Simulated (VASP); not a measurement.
Runs of VASP 6.6.1 on CsI. The structure is that of space group P4mm (No. 99), or close to it. The cells are those of the table. 

```tsv
cell	gap on the mesh (eV)	largest force (eV/Å)
a = 4.567, b = 4.567, c = 9.567 Å, 2 atoms	(b)	0.84
a = 4.567, b = 4.567, c = 7.567 Å, 2 atoms	(a)	0.57
a = 4.567, b = 4.567, c = 6.567 Å, 2 atoms	2.29	0.30
a = 4.567, b = 4.567, c = 5.567 Å, 2 atoms	2.91	0.01
```

Alike in all rows: task single point; level PBE+D3(BJ); potentials or basis VASP PAW PBE potentials, release 64 (Cs_sv, I); no spin polarisation; k mesh 3 × 3 × 3; cutoff (eV) 400; smearing fermi-dirac 0.15 eV.

Problem. Estimate the missing entries.

Solution. (a) 1.95; (b) 1.59.

Caveats: all runs use coarse meshes; spin-orbit coupling is left out, which moves the levels of the heavy elements.

A k mesh can miss the band edges, and the runs leave out spin-orbit coupling on Cs, I.

Time and hardware: 4 timed runs behind this (PBE+D3(BJ) single point; inputs of 2 atoms) needed 19 to 38 s of wall time each, on one MPI rank of Intel Xeon 8259CL. Launch command: `mpirun -np 1 vasp_std > vasp.out`. The hosts were shared, so the times are rough.
